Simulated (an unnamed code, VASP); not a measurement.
## Two plane-wave programs on TaTe

```xyz
2
Lattice="3.4201 0.0000 0.0000 0.0000 3.4201 0.0000 0.0000 0.0000 3.4201" Properties=species:S:1:pos:R:3 pbc="T T T"
Ta    1.7100    1.7100    1.7100
Te    0.0000    0.0000    0.0000
```

Alike in both runs: task single point; functional PBE0; k mesh 4 × 4 × 4; occupations fermi-dirac, width 0.05 eV; no spin polarisation.

|  | VASP | unnamed code |
| --- | --- | --- |
| version | VASP 6.6.1 | unnamed code |
| potentials or method | VASP PAW PBE potentials, release 64 (Ta_pv, Te) | unnamed-code PAW |
| plane-wave cutoff (eV) | 400 | 420 |
| valence electrons in the cell | 17 | 29 |

|  | VASP | unnamed code | unnamed code less VASP |
| --- | --- | --- | --- |
| gap on the k mesh at the Fermi level (eV) | none | none | - |
| pressure (GPa) | -5.2 | -4.2 | +1.00 |

A gap of «none» marks a metal or a gap that the smearing closes. VASP's potentials hold 17 valence electrons a cell and the unnamed code's 29, so a difference there can come from the potentials and not from the codes.

The k mesh is coarse, so the values compare programs but aren't converged. Spin-orbit coupling is off throughout.

Time and hardware:

- unnamed code: 16 s of wall time on 1 NVIDIA H100 GPU, with 2 threads of an AMD EPYC 7R13 (Zen 3).

Each run was timed once on a host shared with other jobs, which can slow it. A run may also have computed things that aren't shown. The unnamed code was a development build.
